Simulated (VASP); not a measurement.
Write the native input for VASP 6.6.1 that does the following.

```yaml
Task: single point
Functional: PBEsol
Dispersion: D4
Potentials_or_basis: VASP PAW PBE potentials, release 64 (Cu_sv_GW, O)
Cutoff: 820 eV
k_mesh: 10 × 10 × 5
Occupations: fermi-dirac, width 0.05 eV
Spin: no spin polarisation
Dipole_correction: no
Further_INCAR_settings: ALGO = Normal; EDIFF = 1e-06; NBANDS = 33
```

The structure of CuO lies in POSCAR:

```
CuO
1.0
    2.3418500000     -1.7113000000      0.0000000000
    2.3418500000      1.7113000000      0.0000000000
   -0.8500274268      0.0000000000      5.0578693947
Cu O
2 2
Direct
    0.5000000000      0.0000000000      0.5000000000
    0.0000000000      0.5000000000      0.0000000000
    0.4184000000      0.5816000000      0.7500000000
    0.5816000000      0.4184000000      0.2500000000
```

The input as run:

INCAR

```
PREC = Accurate ; ENCUT = 820
EDIFF = 1E-6 ; ISMEAR = -1
SIGMA = 0.05 ; LREAL = False
LASPH = True ; NELM = 120
ALGO = Normal ; ISIF = 2
LWAVE = False ; LCHARG = True
GGA = PS ; IVDW = 13
LELF = True ; LVHAR = True
NBANDS = 33 ; GGA_COMPAT = False
```

KPOINTS

```
regular mesh
0
Gamma
  10 10 5
```

Potentials or basis: VASP PAW PBE potentials, release 64 (Cu_sv_GW, O).

The run is started by

```sh
$ cat potpaw_PBE.64/Cu_sv_GW/POTCAR potpaw_PBE.64/O/POTCAR > POTCAR
$ mpirun -np 1 vasp_std > vasp.out
```

Results of the run:

```yaml
Pressure: -6.0 GPa
Largest_force: 0.354 eV/Å
Band_gap_on_the_k_mesh: zero (bands 25 and 26 overlap by 0.60 eV)
Dispersion_energy_per_atom: -0.181 eV
```

Caveat: the cell stands under tension; the PAW data sets were made with another functional, which shifts forces and pressure a little; semilocal functionals often make such compounds metallic where correlation or magnetic order opens a gap, which also shifts bond lengths.

It took 4.5 min on 1 thread of Intel(R) Xeon(R) 6975P-C (Granite Rapids), with other jobs on the host, peak memory 0.46 GiB.
